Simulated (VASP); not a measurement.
# Al2Au (Fm-3m) in VASP: a series of runs

Runs on Al2Au. Level: r2SCAN. Tasks: single point.

Everything below comes from runs of VASP 6.6.1. Logs are shortened: lines on timing, memory, paths and dates and some standing lists are left out, and cuts for length are marked.

## Step 1: The cell of the first run

The structure is cubic, space group Fm-3m (No. 225). The conventional cell has a = 6.005 Å, b = 6.005 Å, c = 6.005 Å, α = 90.00°, β = 90.00°, γ = 90.00°. Al (site symmetry -43m) has 4 Au at 2.60 Å and 6 Al at 3.00 Å within 3.4 Å. Within 3.4 Å of Au (site symmetry m-3m) lie 8 Al at 2.60 Å.

## Step 2: Single point, r2SCAN

Input file POSCAR:

```
Al2Au
1.0
    0.0000000000      3.0023346623      3.0023346623
    3.0023346623      0.0000000000      3.0023346623
    3.0023346623      3.0023346623      0.0000000000
Al Au
2 1
Direct
    0.2500000000      0.2500000000      0.2500000000
    0.7500000000      0.7500000000      0.7500000000
    0.0000000000      0.0000000000      0.0000000000
```

Input file INCAR.step1:

```
SYSTEM = Al2Au
PREC = Accurate ; ENCUT = 550
ISMEAR = 0 ; SIGMA = 0.1
LREAL = .FALSE. ; LASPH = .TRUE.
NELM = 120 ; NBANDS = 16
GGA = PE ; ALGO = Normal
EDIFF = 1E-5 ; LWAVE = .TRUE.
LCHARG = .FALSE. ; GGA_COMPAT = .FALSE.
```

Input file INCAR.step2:

```
SYSTEM = Al2Au
PREC = Accurate ; ENCUT = 550
EDIFF = 1E-6 ; ISMEAR = 0
SIGMA = 0.1 ; LREAL = .FALSE.
LASPH = .TRUE. ; NELM = 120
ALGO = Normal ; ISIF = 2
LWAVE = .FALSE. ; LCHARG = .TRUE.
METAGGA = R2SCAN ; LMIXTAU = .TRUE.
LELF = .TRUE. ; LVHAR = .TRUE.
NBANDS = 16 ; ISTART = 1
GGA_COMPAT = .FALSE.
```

Input file KPOINTS:

```
Automatic mesh
0
G
  6 6 6
  0 0 0
```

Potentials or basis: VASP PAW PBE potentials, release 64 (Al, Au).

The run is started by

```bash
$ cat potpaw_PBE.64/Al/POTCAR potpaw_PBE.64/Au/POTCAR > POTCAR
$ cp INCAR.step1 INCAR
$ mpirun -np 1 vasp_std > vasp.out
$ cp INCAR.step2 INCAR
$ mpirun -np 1 vasp_std > vasp.out
```

OUTCAR:

```text
SYSTEM = Al2Au
   PREC = Accurate
   ENCUT = 550
   EDIFF = 1E-6
   ISMEAR = 0
   LREAL = .FALSE.
   LASPH = .TRUE.
   NELM = 120
   ISIF = 2
   METAGGA = R2SCAN
   ISTART = 1

 ion  position               nearest neighbor table
   1  0.250  0.250  0.250-   3 2.60   3 2.60   3 2.60   3 2.60   2 3.00   2 3.00   2 3.00   2 3.00
                             2 3.00   2 3.00
   2  0.750  0.750  0.750-   3 2.60   3 2.60   3 2.60   3 2.60   1 3.00   1 3.00   1 3.00   1 3.00
                             1 3.00   1 3.00
   3  0.000  0.000  0.000-   2 2.60   2 2.60   2 2.60   1 2.60   1 2.60   1 2.60   2 2.60   1 2.60

  LATTYP: Found a face centered cubic cell.
 ALAT       =     6.0046693246

  Lattice vectors:

 A1 = (   0.0000000000,   3.0023346623,   3.0023346623)
 A2 = (   3.0023346623,   0.0000000000,   3.0023346623)
 A3 = (   3.0023346623,   3.0023346623,   0.0000000000)

Analysis of symmetry for initial positions (statically):
=====================================================================
 Subroutine PRICEL returns:
 Original cell was already a primitive cell.

 Routine SETGRP: Setting up the symmetry group for a
 face centered cubic supercell.

 Subroutine GETGRP returns: Found 48 space group operations
 (whereof 48 operations were pure point group operations)
 out of a pool of 48 trial point group operations.

The static configuration has the point symmetry O_h .

Analysis of symmetry for dynamics (positions and initial velocities):
=====================================================================
 Subroutine PRICEL returns:
 Original cell was already a primitive cell.

 Routine SETGRP: Setting up the symmetry group for a
 face centered cubic supercell.

 Subroutine GETGRP returns: Found 48 space group operations
 (whereof 48 operations were pure point group operations)
 out of a pool of 48 trial point group operations.

The dynamic configuration has the point symmetry O_h .

 Subroutine INISYM returns: Found 48 space group operations
 (whereof 48 operations are pure point group operations),
 and found     1 'primitive' translations

----------------------------------------------------------------------------------------

                                     Primitive cell

  volume of cell :      54.1262

  direct lattice vectors                    reciprocal lattice vectors
     0.000000000  3.002334662  3.002334662    -0.166537064  0.166537064  0.166537064
     3.002334662  0.000000000  3.002334662     0.166537064 -0.166537064  0.166537064
     3.002334662  3.002334662  0.000000000     0.166537064  0.166537064 -0.166537064

  length of vectors
     4.245942398  4.245942398  4.245942398     0.288450656  0.288450656  0.288450656

  position of ions in fractional coordinates (direct lattice)
     0.250000000  0.250000000  0.250000000
     0.750000000  0.750000000  0.750000000
     0.000000000  0.000000000  0.000000000

  ion indices of the primitive-cell ions
   primitive index   ion index
                 1           1
                 2           2
                 3           3

----------------------------------------------------------------------------------------

 KPOINTS: Automatic mesh

Automatic generation of k-mesh.
 Grid dimensions read from file:
 generate k-points for:    6    6    6

 Generating k-lattice:

  Cartesian coordinates                     Fractional coordinates (reciprocal lattice)
    -0.027756177  0.027756177  0.027756177     0.166666667  0.000000000  0.000000000
     0.027756177 -0.027756177  0.027756177     0.000000000  0.166666667  0.000000000
     0.027756177  0.027756177 -0.027756177     0.000000000  0.000000000  0.166666667

  Length of vectors
     0.048075109  0.048075109  0.048075109

  Shift w.r.t. Gamma in fractional coordinates (k-lattice)
     0.000000000  0.000000000  0.000000000

 Subroutine IBZKPT returns following result:
 ===========================================

 Found     16 irreducible k-points:

 Following reciprocal coordinates:
            Coordinates               Weight
  0.000000  0.000000  0.000000      1.000000
  0.166667  0.000000  0.000000      8.000000
  0.333333  0.000000  0.000000      8.000000
  0.500000  0.000000  0.000000      4.000000
  0.166667  0.166667  0.000000      6.000000
  0.333333  0.166667  0.000000     24.000000
[... 8 lines left out ...]
 -0.333333  0.333333  0.166667     24.000000
 -0.333333  0.500000  0.166667     12.000000
   k-points           NKPTS =     16   k-points in BZ     NKDIM =     16   number of bands    NBANDS=     16
   number of dos      NEDOS =    301   number of ions     NIONS =      3
   total plane-waves  NPLWV =  32768
   dimension x,y,z NGX =    32 NGY =   32 NGZ =   32
   dimension x,y,z NGXF=    64 NGYF=   64 NGZF=   64
   ions per type =               2   1
   NGX,Y,Z   is equivalent  to a cutoff of  12.53, 12.53, 12.53 a.u.
   NGXF,Y,Z  is equivalent  to a cutoff of  25.06, 25.06, 25.06 a.u.
 SYSTEM =  Al2Au
   PREC   = accura    normal or accurate (medium, high low for compatibility)
   ISTART =      1    job   : 0-new  1-cont  2-samecut
   ICHARG =      0    charge: 1-file 2-atom 10-const
   ISPIN  =      1    spin polarized calculation?
   LNONCOLLINEAR =      F non collinear calculations
   LSORBIT =      F    spin-orbit coupling
   LASPH  =      T    aspherical Exc in radial PAW
   ENCUT  =  550.0 eV  40.42 Ry    6.36 a.u.   8.12  8.12  8.12*2*pi/ulx,y,z
   NELM   =    120;   NELMIN=  2; NELMDL=  0     # of ELM steps
   EDIFF  = 0.1E-05   stopping-criterion for ELM
   LREAL  =      F    real-space projection
   EDIFFG = 0.1E-04   stopping-criterion for IOM
   NSW    =      0    number of steps for IOM
   IBRION =     -1    ionic relax: 0-MD 1-quasi-New 2-CG
   NFREE  =      0    steps in history (QN), initial steepest desc. (CG)
   ISIF   =      2    stress and relaxation
   ISYM   =      2    0-nonsym 1-usesym 2-fastsym
   POTIM  = 0.5000    time-step for ionic-motion
   TEBEG  =    0.0;   TEEND  =   0.0 temperature during run
   PSTRESS=    0.0 pullay stress
   NELECT =      17.0000    total number of electrons
   NUPDOWN=      -1.0000    fix difference up-down
   EMIN   =  10.00;   EMAX   =-10.00  energy-range for DOS
   EFERMI =   0.00;   METHOD = LEGACY
   ISMEAR =     0;   SIGMA  =   0.10  broadening in eV -4-tet -1-fermi 0-gaus
   EFERMI_NEDOS =   21; number of points for ismear=-14 and -15
   IALGO  =     38    algorithm
   IMIX   =      4    mixing-type and parameters
     AMIX     =   0.40;   BMIX     =  1.00
     AMIX_MAG =   1.60;   BMIX_MAG =  1.00
  volume/ion in A,a.u.               =      18.04       121.75
  Fermi-wavevector in a.u.,A,eV,Ry     =   1.112813  2.102911 16.848801  1.238352
  Thomas-Fermi vector in A             =   2.249391
   LORBIT       =      0    0 simple, 1 ext, 2 COOP (PROOUT), +10 PAW based schemes
   METAGGA = R2SCAN    functional components
   LHFCALC =     F    Hartree Fock is set to
   AEXX    =    0.0000 exact exchange contribution
   IVDW    =     0    specifies the selected vdW correction
   LEPSILON=     F    determine dielectric tensor
   LRPA    =     F    only Hartree local field effects (RPA)
 non-spin polarized calculation
 Gauss-broadening in eV      SIGMA  =   0.10
  energy-cutoff  :      550.00
  volume of cell :       54.13
 maximum number of plane-waves:      1600
   NGX = 17   NGY = 17   NGZ = 17

 number of electron      17.0000001 magnetization

 Free energy of the ion-electron system (eV)
  ---------------------------------------------------
  ext. energy  EPLUGINS =         0.00000000
  ---------------------------------------------------
  free energy    TOTEN  =       -65.54484357 eV

  energy without entropy =      -65.53831769  energy(sigma->0) =      -65.54158063

 E-fermi :   7.5895     XC(G=0): -11.2627

 val. band max:        7.5808881343   @ k =   0.3333   0.1667   0.0000
 cond. band min:       8.0192442950   @ k =   0.5000   0.0000   0.0000
 fundamental gap:      0.4383561607
 Fermi energy:         7.5894943131

 k-point     1 :       0.0000    0.0000    0.0000
  band No.  band energies     occupation
      1      -3.3974      2.00000
      2       0.7566      2.00000
      3       0.7566      2.00000
      4       0.7566      2.00000
      5       1.7575      2.00000
      6       1.7575      2.00000
[... 8 lines left out ...]
     15      13.9554      0.00000
     16      13.9554      0.00000

 k-point     2 :       0.1667    0.0000    0.0000
  band No.  band energies     occupation
      1      -3.0180      2.00000
      2       0.6538      2.00000
      3       0.8463      2.00000
      4       0.8463      2.00000
      5       1.7458      2.00000
      6       1.7458      2.00000
[... 8 lines left out ...]
     15      13.5566      0.00000
     16      13.8758      0.00000

 k-point     3 :       0.3333    0.0000    0.0000
  band No.  band energies     occupation
      1      -2.0051      2.00000
      2       0.5579      2.00000
      3       0.9807      2.00000
      4       0.9807      2.00000
      5       1.8064      2.00000
      6       1.8064      2.00000
[... 8 lines left out ...]
     15      15.4743      0.00000
     16      15.8248      0.00000

 k-point     4 :       0.5000    0.0000    0.0000
  band No.  band energies     occupation
      1      -1.2434      2.00000
      2       0.9641      2.00000
      3       1.0135      2.00000
      4       1.0135      2.00000
      5       1.8961      2.00000
      6       1.8961      2.00000
[... 8 lines left out ...]
     15      17.0433      0.00000
     16      18.2478      0.00000
[... 172 lines left out ...]
 k-point    14 :       0.5000    0.3333    0.1667
  band No.  band energies     occupation
      1      -1.0604      2.00000
      2       0.2956      2.00000
      3       1.0570      2.00000
      4       1.3323      2.00000
      5       1.6925      2.00000
      6       1.9180      2.00000
[... 8 lines left out ...]
     15      16.7322      0.00000
     16      17.7832      0.00000

 k-point    15 :      -0.3333    0.3333    0.1667
  band No.  band energies     occupation
      1      -0.2894      2.00000
      2       0.4199      2.00000
      3       1.0989      2.00000
      4       1.4232      2.00000
      5       1.4899      2.00000
      6       2.0101      2.00000
[... 8 lines left out ...]
     15      17.0211      0.00000
     16      19.1349      0.00000

 k-point    16 :      -0.3333    0.5000    0.1667
  band No.  band energies     occupation
      1       0.1783      2.00000
      2       0.5818      2.00000
      3       0.6188      2.00000
      4       1.5893      2.00000
      5       1.6252      2.00000
      6       2.2208      2.00000
[... 8 lines left out ...]
     15      19.0024      0.00000
     16      19.4491      0.00000

------------------------ aborting loop because EDIFF is reached ----------------------------------------

  FORCE on cell =-STRESS in cart. coord.  units (eV):
  Direction    XX          YY          ZZ          XY          YZ          ZX
  --------------------------------------------------------------------------------------
  -------------------------------------------------------------------------------------
  Total        0.0143267      0.0143267      0.0143267      0.0000000      0.0000000     -0.0000000
  in kB        0.4240827      0.4240827      0.4240827      0.0000000      0.0000000     -0.0000000
  external PRESSURE =       0.4240827 kB  Pullay stress =       0.0000000 kB

 VOLUME and BASIS-vectors are now :
 -----------------------------------------------------------------------------
  energy-cutoff  :      550.00
  volume of cell :       54.13
      direct lattice vectors                 reciprocal lattice vectors
     0.000000000  3.002334662  3.002334662    -0.166537064  0.166537064  0.166537064
     3.002334662  0.000000000  3.002334662     0.166537064 -0.166537064  0.166537064
     3.002334662  3.002334662  0.000000000     0.166537064  0.166537064 -0.166537064

 POSITION                                       TOTAL-FORCE (eV/Angst)
 -----------------------------------------------------------------------------------
      1.50117      1.50117      1.50117         0.000000      0.000000     -0.000000
      4.50350      4.50350      4.50350        -0.000000     -0.000000      0.000000
      0.00000      0.00000      0.00000         0.000000      0.000000      0.000000
 -----------------------------------------------------------------------------------
    total drift:                                0.000000     -0.000000      0.000000

  FREE ENERGIE OF THE ION-ELECTRON SYSTEM (eV)
  ---------------------------------------------------
  free  energy   TOTEN  =       -65.5448435706 eV

  energy  without entropy=      -65.5383176901  energy(sigma->0) =      -65.54158063
```

Run time: 98 s. Hardware: 1 thread of AMD EPYC 7R13, shared host; peak memory 0.16 GiB.

Results:

```yaml
Free_energy: -65.5448 eV
Pressure: 0.0 GPa
Band_gap_on_the_k_mesh: zero (an odd number of electrons rules out a gap without spin polarisation)
```

Caveat: the PAW data sets were made with another functional, which shifts forces and pressure a little; spin-orbit coupling is left out, which moves the levels of the heavy elements.

## Step 3: Single point, r2SCAN

This run uses another cell than the first one, of 18.09 Å³/atom.

Input file POSCAR:

```
Al2Au
1.0
    0.0000000000      3.0050700803      3.0050700803
    3.0050700803      0.0000000000      3.0050700803
    3.0050700803      3.0050700803      0.0000000000
Al Au
2 1
Direct
    0.2500000000      0.2500000000      0.2500000000
    0.7500000000      0.7500000000      0.7500000000
    0.0000000000      0.0000000000      0.0000000000
```

Input file INCAR.step1:

```
PREC = Accurate
ENCUT = 550
ISMEAR = 0
SIGMA = 0.1
LREAL = F
LASPH = T
NELM = 120
NBANDS = 16
GGA = PE
ALGO = Normal
EDIFF = 1E-5
LWAVE = T
LCHARG = F
GGA_COMPAT = F
```

Input file INCAR.step2:

```
PREC = Accurate
ENCUT = 550
EDIFF = 1E-6
ISMEAR = 0
SIGMA = 0.1
LREAL = F
LASPH = T
NELM = 120
ALGO = Normal
ISIF = 2
LWAVE = F
LCHARG = T
METAGGA = R2SCAN
LMIXTAU = T
LELF = T
LVHAR = T
NBANDS = 16
ISTART = 1
GGA_COMPAT = F
```

Input file KPOINTS:

```
Automatic mesh
0
Gamma
  12 12 12
```

Potentials or basis: VASP PAW PBE potentials, release 64 (Al, Au).

The run is started by

```bash
$ cat potpaw_PBE.64/Al/POTCAR potpaw_PBE.64/Au/POTCAR > POTCAR
$ cp INCAR.step1 INCAR
$ mpirun -np 1 vasp_std > vasp.out
$ cp INCAR.step2 INCAR
$ mpirun -np 1 vasp_std > vasp.out
```

OUTCAR:

```text
PREC = Accurate
   ENCUT = 550
   EDIFF = 1E-6
   ISMEAR = 0
   LREAL = F
   LASPH = T
   NELM = 120
   ISIF = 2
   METAGGA = R2SCAN
   ISTART = 1

 ion  position               nearest neighbor table
   1  0.250  0.250  0.250-   3 2.60   3 2.60   3 2.60   3 2.60   2 3.01   2 3.01   2 3.01   2 3.01
                             2 3.01   2 3.01
   2  0.750  0.750  0.750-   3 2.60   3 2.60   3 2.60   3 2.60   1 3.01   1 3.01   1 3.01   1 3.01
                             1 3.01   1 3.01
   3  0.000  0.000  0.000-   1 2.60   2 2.60   2 2.60   2 2.60   2 2.60   1 2.60   1 2.60   1 2.60

  LATTYP: Found a face centered cubic cell.
 ALAT       =     6.0101401606

  Lattice vectors:

 A1 = (   0.0000000000,   3.0050700803,   3.0050700803)
 A2 = (   3.0050700803,   0.0000000000,   3.0050700803)
 A3 = (   3.0050700803,   3.0050700803,   0.0000000000)

Analysis of symmetry for initial positions (statically):
=====================================================================
 Subroutine PRICEL returns:
 Original cell was already a primitive cell.

 Routine SETGRP: Setting up the symmetry group for a
 face centered cubic supercell.

[... 171 lines left out ...]
 val. band max:        7.6135867731   @ k =   0.5000   0.1667   0.0833
 cond. band min:       7.6920535725   @ k =   0.2500   0.1667   0.0833
 fundamental gap:      0.0784667994
 Fermi energy:         7.6646326281

 k-point     1 :       0.0000    0.0000    0.0000
  band No.  band energies     occupation
      1      -3.4064      2.00000
      2       0.7391      2.00000
      3       0.7391      2.00000
      4       0.7391      2.00000
      5       1.7361      2.00000
      6       1.7361      2.00000
[... 433 lines left out ...]
      3       1.1282      2.00000
      4       1.1423      2.00000
      5       1.7961      2.00000
      6       1.8117      2.00000
[... 8 lines left out ...]
     15      16.3713      0.00000
     16      17.0642      0.00000

 [... further k-points ...]

------------------------ aborting loop because EDIFF is reached ----------------------------------------

  FORCE on cell =-STRESS in cart. coord.  units (eV):
  Direction    XX          YY          ZZ          XY          YZ          ZX
  --------------------------------------------------------------------------------------
  -------------------------------------------------------------------------------------
  Total       -0.1083220     -0.1083220     -0.1083220     -0.0000000      0.0000000      0.0000000
  in kB       -3.1976689     -3.1976689     -3.1976689     -0.0000000      0.0000000      0.0000000
  external PRESSURE =      -3.1976689 kB  Pullay stress =       0.0000000 kB

 VOLUME and BASIS-vectors are now :
 -----------------------------------------------------------------------------
  energy-cutoff  :      550.00
  volume of cell :       54.27
      direct lattice vectors                 reciprocal lattice vectors
     0.000000000  3.005070080  3.005070080    -0.166385471  0.166385471  0.166385471
     3.005070080  0.000000000  3.005070080     0.166385471 -0.166385471  0.166385471
     3.005070080  3.005070080  0.000000000     0.166385471  0.166385471 -0.166385471

 POSITION                                       TOTAL-FORCE (eV/Angst)
 -----------------------------------------------------------------------------------
      1.50254      1.50254      1.50254         0.000000      0.000000      0.000000
      4.50761      4.50761      4.50761        -0.000000     -0.000000     -0.000000
      0.00000      0.00000      0.00000         0.000000      0.000000      0.000000
 -----------------------------------------------------------------------------------
    total drift:                               -0.000000      0.000000      0.000000

  FREE ENERGIE OF THE ION-ELECTRON SYSTEM (eV)
  ---------------------------------------------------
  free  energy   TOTEN  =       -65.5445336259 eV

  energy  without entropy=      -65.5398594191  energy(sigma->0) =      -65.54219652
```

OUTCAR.step1:

```text
PREC = Accurate
   ENCUT = 550
   ISMEAR = 0
   LREAL = F
[... 684 lines left out ...]
      1.50254      1.50254      1.50254         0.000000      0.000000      0.000000
      4.50761      4.50761      4.50761        -0.000000     -0.000000     -0.000000
      0.00000      0.00000      0.00000        -0.000000      0.000000      0.000000
 -----------------------------------------------------------------------------------
    total drift:                               -0.000000      0.000000      0.000000

  FREE ENERGIE OF THE ION-ELECTRON SYSTEM (eV)
  ---------------------------------------------------
  free  energy   TOTEN  =       -12.0139040009 eV

  energy  without entropy=      -12.0091746736  energy(sigma->0) =      -12.01153934
```

Wall time 9.9 min (1 thread of AMD EPYC 7R13, shared host); peak memory 0.23 GiB.

What came out:

```yaml
Free_energy: -65.5445 eV
Pressure: -0.3 GPa
Band_gap_on_the_k_mesh: zero (an odd number of electrons rules out a gap without spin polarisation)
```

Caveat: the PAW data sets were made with another functional, which shifts forces and pressure a little; spin-orbit coupling is left out, which moves the levels of the heavy elements.

The gap in the log of VASP goes by the Fermi energy; the results here count the filled bands.